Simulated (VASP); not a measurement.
# MnO (Fm-3m) in VASP: a series of runs

Runs on MnO. Level: PBE+U. Tasks: single point.

Everything below comes from runs of VASP 6.6.1. Logs are shortened: lines on timing, memory, paths and dates and some standing lists are left out, and cuts for length are marked.

### 1 The cell of the first run

Symmetry: Fm-3m, No. 225, cubic system. Conventional cell: a = 4.442 Å, b = 4.442 Å, c = 4.442 Å, α = 90.00°, β = 90.00°, γ = 90.00°. Mn (site symmetry m-3m) has 6 O at 2.22 Å within 2.9 Å. O (site symmetry m-3m) has 6 Mn at 2.22 Å within 2.9 Å.

### 2 Single point, PBE+U, collinear spin, ferromagnetic start

INCAR

```
ALGO = Normal
EDIFF = 1E-6
ENCUT = 600
GGA = PE
GGA_COMPAT = False
ISIF = 2
ISMEAR = -1
ISPIN = 2
LASPH = True
LCHARG = False
LDAU = True
LDAUJ = 0 0
LDAUL = 2 -1
LDAUPRINT = 1
LDAUTYPE = 2
LDAUU = 2.2 0
LMAXMIX = 4
LORBIT = 11
LREAL = False
LWAVE = False
MAGMOM = 4.5 0
NBANDS = 20
NELM = 200
PREC = Accurate
SIGMA = 0.02
```

KPOINTS

```
k-points
0
Gamma
  9 9 9
```

POSCAR

```
MnO
1.0
    0.0000000000      2.2210000000      2.2210000000
    2.2210000000      0.0000000000      2.2210000000
    2.2210000000      2.2210000000      0.0000000000
Mn O
1 1
Direct
    0.0000000000      0.0000000000      0.0000000000
    0.5000000000      0.5000000000      0.5000000000
```

Potentials or basis: VASP PAW PBE potentials, release 64 (Mn_pv, O).

Launch:

```bash
> cat potpaw_PBE.64/Mn_pv/POTCAR potpaw_PBE.64/O/POTCAR > POTCAR
> mpirun -np 1 vasp_std > vasp.out
```

OUTCAR:

```text
EDIFF = 1E-6
   ENCUT = 600
   GGA = PE
   ISIF = 2
   ISMEAR = -1
   ISPIN = 2
   LASPH = True
   LORBIT = 11
   LREAL = False
   NELM = 200
   PREC = Accurate

 ion  position               nearest neighbor table
   1  0.000  0.000  0.000-   2 2.22   2 2.22   2 2.22   2 2.22   2 2.22   2 2.22
   2  0.500  0.500  0.500-   1 2.22   1 2.22   1 2.22   1 2.22   1 2.22   1 2.22

  LATTYP: Found a face centered cubic cell.
 ALAT       =     4.4420000000

  Lattice vectors:

 A1 = (   0.0000000000,   2.2210000000,   2.2210000000)
 A2 = (   2.2210000000,   0.0000000000,   2.2210000000)
 A3 = (   2.2210000000,   2.2210000000,   0.0000000000)

Analysis of symmetry for initial positions (statically):
=====================================================================
 Subroutine PRICEL returns:
 Original cell was already a primitive cell.

 Routine SETGRP: Setting up the symmetry group for a
 face centered cubic supercell.

 Subroutine GETGRP returns: Found 48 space group operations
 (whereof 48 operations were pure point group operations)
 out of a pool of 48 trial point group operations.

The static configuration has the point symmetry O_h .

Analysis of symmetry for dynamics (positions and initial velocities):
=====================================================================
 Subroutine PRICEL returns:
 Original cell was already a primitive cell.

 Routine SETGRP: Setting up the symmetry group for a
 face centered cubic supercell.

 Subroutine GETGRP returns: Found 48 space group operations
 (whereof 48 operations were pure point group operations)
 out of a pool of 48 trial point group operations.

The dynamic configuration has the point symmetry O_h .

Analysis of structural, dynamic, and magnetic symmetry:
=====================================================================
 Subroutine PRICEL returns:
 Original cell was already a primitive cell.

 Routine SETGRP: Setting up the symmetry group for a
 face centered cubic supercell.

 Subroutine GETGRP returns: Found 48 space group operations
 (whereof 48 operations were pure point group operations)
 out of a pool of 48 trial point group operations.

The overall configuration has the point symmetry O_h .

 Subroutine INISYM returns: Found 48 space group operations
 (whereof 48 operations are pure point group operations),
 and found     1 'primitive' translations

----------------------------------------------------------------------------------------

                                     Primitive cell

  volume of cell :      21.9117

  direct lattice vectors                    reciprocal lattice vectors
     0.000000000  2.221000000  2.221000000    -0.225123818  0.225123818  0.225123818
     2.221000000  0.000000000  2.221000000     0.225123818 -0.225123818  0.225123818
     2.221000000  2.221000000  0.000000000     0.225123818  0.225123818 -0.225123818

  length of vectors
     3.140968322  3.140968322  3.140968322     0.389925891  0.389925891  0.389925891

  position of ions in fractional coordinates (direct lattice)
     0.000000000  0.000000000  0.000000000
     0.500000000  0.500000000  0.500000000

  ion indices of the primitive-cell ions
   primitive index   ion index
                 1           1
                 2           2

----------------------------------------------------------------------------------------

 KPOINTS: k-points

Automatic generation of k-mesh.
 Grid dimensions read from file:
 generate k-points for:    9    9    9

[... 62 lines left out ...]
   NELM   =    200;   NELMIN=  2; NELMDL= -5     # of ELM steps
   EDIFF  = 0.1E-05   stopping-criterion for ELM
   LREAL  =      F    real-space projection
   EDIFFG = 0.1E-04   stopping-criterion for IOM
   NSW    =      0    number of steps for IOM
   IBRION =     -1    ionic relax: 0-MD 1-quasi-New 2-CG
   NFREE  =      0    steps in history (QN), initial steepest desc. (CG)
   ISIF   =      2    stress and relaxation
   ISYM   =      2    0-nonsym 1-usesym 2-fastsym
   POTIM  = 0.5000    time-step for ionic-motion
   TEBEG  =    0.0;   TEEND  =   0.0 temperature during run
   PSTRESS=    0.0 pullay stress
   NELECT =      19.0000    total number of electrons
   NUPDOWN=      -1.0000    fix difference up-down
   EMIN   =  10.00;   EMAX   =-10.00  energy-range for DOS
   EFERMI =   0.00;   METHOD = LEGACY
   ISMEAR =    -1;   SIGMA  =   0.02  broadening in eV -4-tet -1-fermi 0-gaus
   EFERMI_NEDOS =   21; number of points for ismear=-14 and -15
   IALGO  =     38    algorithm
   IMIX   =      4    mixing-type and parameters
     AMIX     =   0.40;   BMIX     =  1.00
     AMIX_MAG =   1.60;   BMIX_MAG =  1.00
  volume/ion in A,a.u.               =      10.96        73.93
  Fermi-wavevector in a.u.,A,eV,Ry     =   1.561112  2.950074 33.158372  2.437072
  Thomas-Fermi vector in A             =   2.664225
   LORBIT       =     11    0 simple, 1 ext, 2 COOP (PROOUT), +10 PAW based schemes
 LDA+U is selected, type is set to LDAUTYPE =  2
   angular momentum for each species LDAUL =     2   -1
   U (eV)           for each species LDAUU =   2.2  0.0
   J (eV)           for each species LDAUJ =   0.0  0.0
   GGA     = PE    functional components
   LHFCALC =     F    Hartree Fock is set to
   AEXX    =    0.0000 exact exchange contribution
   IVDW    =     0    specifies the selected vdW correction
   LEPSILON=     F    determine dielectric tensor
   LRPA    =     F    only Hartree local field effects (RPA)
 spin polarized calculation
  energy-cutoff  :      600.00
  volume of cell :       21.91
 maximum number of plane-waves:       751
 NGX is ok and might be reduce to    28

atom =   1  type =  1  l = 2

 onsite density matrix

spin component  1

  0.9351 -0.0000 -0.0000  0.0000  0.0000
 -0.0000  0.9351 -0.0000  0.0000 -0.0000
 -0.0000 -0.0000  0.9718 -0.0000  0.0000
  0.0000  0.0000 -0.0000  0.9351  0.0000
  0.0000 -0.0000  0.0000  0.0000  0.9718

spin component  2

  0.0223 -0.0000 -0.0000  0.0000 -0.0000
 -0.0000  0.0223 -0.0000  0.0000 -0.0000
 -0.0000 -0.0000  0.0833 -0.0000 -0.0000
  0.0000  0.0000 -0.0000  0.0223  0.0000
 -0.0000 -0.0000 -0.0000  0.0000  0.0833

 occupancies and eigenvectors

  o =  0.0223  v =  0.0000  0.0000  0.0000  0.0000  0.0000  0.0017  0.0070 -0.0000 -1.0000  0.0000      0.0000  0.0000  0.0000  0.0000  0.0000  0.0000  0.0000  0.0000  0.0000  0.0000
  o =  0.0223  v =  0.0000  0.0000  0.0000  0.0000  0.0000  1.0000  0.0012  0.0000  0.0017  0.0000      0.0000  0.0000  0.0000  0.0000  0.0000  0.0000  0.0000  0.0000  0.0000  0.0000
  o =  0.0223  v =  0.0000  0.0000  0.0000  0.0000  0.0000  0.0013 -1.0000  0.0000 -0.0070 -0.0000      0.0000  0.0000  0.0000  0.0000  0.0000  0.0000  0.0000  0.0000  0.0000  0.0000
  o =  0.0833  v =  0.0000  0.0000  0.0000  0.0000  0.0000  0.0000 -0.0000 -0.0788 -0.0000 -0.9969      0.0000  0.0000  0.0000  0.0000  0.0000  0.0000  0.0000  0.0000  0.0000  0.0000
  o =  0.0833  v =  0.0000  0.0000  0.0000  0.0000  0.0000 -0.0000  0.0000  0.9969 -0.0000 -0.0788      0.0000  0.0000  0.0000  0.0000  0.0000  0.0000  0.0000  0.0000  0.0000  0.0000
  o =  0.9351  v =  1.0000  0.0000  0.0000  0.0000  0.0000  0.0000  0.0000  0.0000  0.0000  0.0000      0.0000  0.0000  0.0000  0.0000  0.0000  0.0000  0.0000  0.0000  0.0000  0.0000
  o =  0.9351  v =  0.0000  0.9771 -0.0000  0.2126 -0.0000  0.0000  0.0000  0.0000  0.0000  0.0000      0.0000  0.0000  0.0000  0.0000  0.0000  0.0000  0.0000  0.0000  0.0000  0.0000
  o =  0.9351  v =  0.0000  0.2126  0.0000 -0.9771  0.0000  0.0000  0.0000  0.0000  0.0000  0.0000      0.0000  0.0000  0.0000  0.0000  0.0000  0.0000  0.0000  0.0000  0.0000  0.0000
  o =  0.9718  v =  0.0000  0.0000  0.0037  0.0000  1.0000  0.0000  0.0000  0.0000  0.0000  0.0000      0.0000  0.0000  0.0000  0.0000  0.0000  0.0000  0.0000  0.0000  0.0000  0.0000
  o =  0.9718  v =  0.0000  0.0000  1.0000  0.0000 -0.0037  0.0000  0.0000  0.0000  0.0000  0.0000      0.0000  0.0000  0.0000  0.0000  0.0000  0.0000  0.0000  0.0000  0.0000  0.0000

 number of electron      18.9999998 magnetization       5.0000084

 Free energy of the ion-electron system (eV)
  ---------------------------------------------------
  ext. energy  EPLUGINS =         0.00000000
  ---------------------------------------------------
  free energy    TOTEN  =       -15.82342189 eV

  energy without entropy =      -15.82328864  energy(sigma->0) =      -15.82335526

 E-fermi :   7.2958     XC(G=0): -11.8288

 val. band max:        7.2322872382   @ k =   0.4444   0.0000   0.0000
 cond. band min:       7.6707896838   @ k =   0.4444   0.4444   0.0000
 fundamental gap:      0.4385024456
 Fermi energy:         7.2957695992

 spin component 1

 k-point     1 :       0.0000    0.0000    0.0000
  band No.  band energies     occupation
      1     -42.8167      1.00000
      2     -42.8167      1.00000
      3     -42.8167      1.00000
      4     -12.5208      1.00000
      5       3.4505      1.00000
      6       3.4505      1.00000
[... 1097 lines left out ...]
     19      34.4967      0.00000
     20      36.0882      0.00000

 [... further k-points ...]

------------------------ aborting loop because EDIFF is reached ----------------------------------------

  FORCE on cell =-STRESS in cart. coord.  units (eV):
  Direction    XX          YY          ZZ          XY          YZ          ZX
  --------------------------------------------------------------------------------------
  -------------------------------------------------------------------------------------
  Total        0.9370231      0.9370231      0.9370231      0.0000000      0.0000000      0.0000000
  in kB       68.5149275     68.5149275     68.5149275      0.0000000      0.0000000      0.0000000
  external PRESSURE =      68.5149275 kB  Pullay stress =       0.0000000 kB

 VOLUME and BASIS-vectors are now :
 -----------------------------------------------------------------------------
  energy-cutoff  :      600.00
  volume of cell :       21.91
      direct lattice vectors                 reciprocal lattice vectors
     0.000000000  2.221000000  2.221000000    -0.225123818  0.225123818  0.225123818
     2.221000000  0.000000000  2.221000000     0.225123818 -0.225123818  0.225123818
     2.221000000  2.221000000  0.000000000     0.225123818  0.225123818 -0.225123818

 POSITION                                       TOTAL-FORCE (eV/Angst)
 -----------------------------------------------------------------------------------
      0.00000      0.00000      0.00000        -0.000000      0.000000      0.000000
      2.22100      2.22100      2.22100         0.000000     -0.000000     -0.000000
 -----------------------------------------------------------------------------------
    total drift:                                0.000000      0.000000      0.000000

  FREE ENERGIE OF THE ION-ELECTRON SYSTEM (eV)
  ---------------------------------------------------
  free  energy   TOTEN  =       -15.8234218887 eV

  energy  without entropy=      -15.8232886385  energy(sigma->0) =      -15.82335526

 total charge

# of ion       s       p       d       tot
------------------------------------------
    1        0.207   6.183   4.962  11.352
    2        1.553   3.448   0.000   5.002
--------------------------------------------------
tot          1.761   9.631   4.962  16.354

 magnetization (x)

# of ion       s       p       d       tot
------------------------------------------
    1        0.034   0.027   4.506   4.567
    2        0.027   0.165   0.000   0.192
--------------------------------------------------
tot          0.061   0.192   4.506   4.759
```

Wall time 47 s (1 thread of Intel Xeon 8481C, shared host); peak memory 0.19 GiB.

What came out:

```yaml
Free_energy: -15.8234 eV
Pressure: 6.9 GPa
Band_gap_on_the_k_mesh: zero (filled and empty bands overlap)
Net_moment: 5.00 μB per cell
Site_moments: Mn +4.57; O +0.19 μB
Valence_electrons_inside_the_program's_atomic_spheres: Mn 11.35; O 5.00
```

Eigenvalues of the final occupation matrices:
```tsv
site	spin	trace	eigenvalues
site 1 d	1	4.75	0.94 0.94 0.94 0.97 0.97
site 1 d	2	0.23	0.02 0.02 0.02 0.08 0.08
```

Caveat: the cell stands under pressure; a cell with one magnetic atom can't hold antiferromagnetic order, which such compounds often take. The state reached can hang on the start; a lower one may exist.

### 3 Single point, PBE+U, collinear spin, ferromagnetic start

INCAR

```
SYSTEM = MnO
PREC     = Accurate       ! precision mode
ENCUT    = 600            ! plane-wave cutoff, eV
EDIFF    = 1E-6           ! SCF threshold, eV
ISMEAR   = 0              ! smearing method
SIGMA    = 0.15           ! smearing width, eV
LREAL    = .False.        ! projectors in reciprocal space
LASPH    = .True.         ! aspherical terms in the spheres
NELM     = 200            ! most SCF steps
ALGO     = Normal         ! electronic algorithm
ISIF     = 2              ! what is computed and relaxed
LWAVE    = .False.        ! write WAVECAR
LCHARG   = .True.         ! write CHGCAR
ISPIN    = 2              ! spin polarisation
MAGMOM   = 4.5 0          ! initial moments
LORBIT   = 11             ! projections on sites
LMAXMIX  = 4              ! l up to which the mixer works
LDAU     = .True.         ! DFT+U
LDAUTYPE = 2            
LDAUL    = 2 -1           ! shell
LDAUU    = 2.2 0          ! U, eV
LDAUJ    = 0 0          
LDAUPRINT= 1            
GGA      = PE             ! functional
LELF     = .True.         ! ELF
LVHAR    = .True.       
NBANDS   = 20             ! bands
GGA_COMPAT= .False.
```

KPOINTS

```
regular mesh
0
Gamma
  9 9 9
  0 0 0
```

POSCAR is that of step 2.

Potentials or basis: VASP PAW PBE potentials, release 64 (Mn_pv, O).

Launch:

```bash
> cat potpaw_PBE.64/Mn_pv/POTCAR potpaw_PBE.64/O/POTCAR > POTCAR
> mpirun -np 1 vasp_std > vasp.out
```

Run time: 60 s. Hardware: 1 thread of Intel Xeon (Emerald Rapids), shared host; peak memory 0.19 GiB.

Results (log left out):

```yaml
Free_energy: -15.8236 eV
Pressure: 6.8 GPa
Band_gap_on_the_k_mesh: zero (filled and empty bands overlap)
Net_moment: 5.00 μB per cell
Site_moments: Mn +4.57; O +0.19 μB
Valence_electrons_inside_the_program's_atomic_spheres: Mn 11.35; O 5.00
```

Levels at points of the mesh, in eV from the Fermi level:
Spin up:
```csv
k point,band 10,band 11,band 12,band 13,band 14,band 15
"(0.00, 0.00, 0.00)",-3.40,-3.40,-3.40,-0.32,14.09,16.14
```
Spin down:
```tsv
k point	band 4	band 5	band 6	band 7	band 8	band 9	band 10	band 11
(0.00, 0.00, 0.00)	-19.52	-3.03	-3.03	-3.03	1.08	1.95	1.95	1.95
```

Eigenvalues of the final occupation matrices:
| site | spin | trace | eigenvalues |
| --- | --- | --- | --- |
| site 1 d | 1 | 4.75 | 0.94 0.94 0.94 0.97 0.97 |
| site 1 d | 2 | 0.23 | 0.02 0.02 0.02 0.08 0.08 |

Caveat: the cell stands under pressure; a cell with one magnetic atom can't hold antiferromagnetic order, which such compounds often take. The state reached can hang on the start; a lower one may exist.

The gap in the log of VASP goes by the Fermi energy; the results here count the filled bands.